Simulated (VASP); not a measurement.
Wanted: the native input for a VASP 6.6.1 run.

| Item | Value |
| --- | --- |
| Task | single point |
| Functional | PBEsol |
| Potentials or basis | VASP PAW PBE potentials, release 64 (Y_sv, N) |
| Cutoff | 600 eV |
| k mesh | 10 × 10 × 10 |
| Occupations | gaussian, width 0.01 eV |
| Spin | no spin polarisation |
| Dipole correction | no |
| Further INCAR settings | ALGO = Normal; EDIFF = 1e-06; NBANDS = 15 |

The structure of YN (sol2) lies in POSCAR:

```
YN
1.0
    0.0000000000      2.4526188225      2.4137654550
    2.4526188225      0.0000000000      2.4137654550
    2.4526188225      2.4526188225      0.0000000000
Y N
1 1
Direct
    0.0000000000      0.0000000000      0.0000000000
    0.5000000000      0.5000000000      0.5000000000
```

This cell differs from its parent crystal: strained cell.

These files were run (other wordings do the same):

INCAR

```
SYSTEM = YN
ALGO     = Normal         ! electronic algorithm
EDIFF    = 1E-6           ! SCF threshold, eV
ENCUT    = 600            ! plane-wave cutoff, eV
GGA      = PS             ! functional
GGA_COMPAT= .False.      
ISIF     = 2              ! what is computed and relaxed
ISMEAR   = 0              ! smearing method
LASPH    = .True.         ! aspherical terms in the spheres
LCHARG   = .True.         ! write CHGCAR
LELF     = .True.         ! ELF
LREAL    = .False.        ! projectors in reciprocal space
LVHAR    = .True.       
LWAVE    = .False.        ! write WAVECAR
NBANDS   = 15             ! bands
NELM     = 120            ! most SCF steps
PREC     = Accurate       ! precision mode
SIGMA    = 0.01           ! smearing width, eV
```

KPOINTS

```
k-points
0
Gamma
  10 10 10
  0 0 0
```

Potentials or basis: VASP PAW PBE potentials, release 64 (Y_sv, N).

Run with:

```console
$ cat potpaw_PBE.64/Y_sv/POTCAR potpaw_PBE.64/N/POTCAR > POTCAR
$ mpirun -np 1 vasp_std > vasp.out
```

Results of the run:

```json
{
  "Pressure": "-2.5 GPa",
  "Band gap on the k mesh": "0.02 eV, indirect (least direct gap 0.44 eV)"
}
```

Caveat: the cell differs from its parent crystal (strained cell); the PAW data sets were made with another functional, which shifts forces and pressure a little.

It took 85 s on 1 thread of Intel Xeon 8259CL (shared host), peak memory 0.22 GiB.
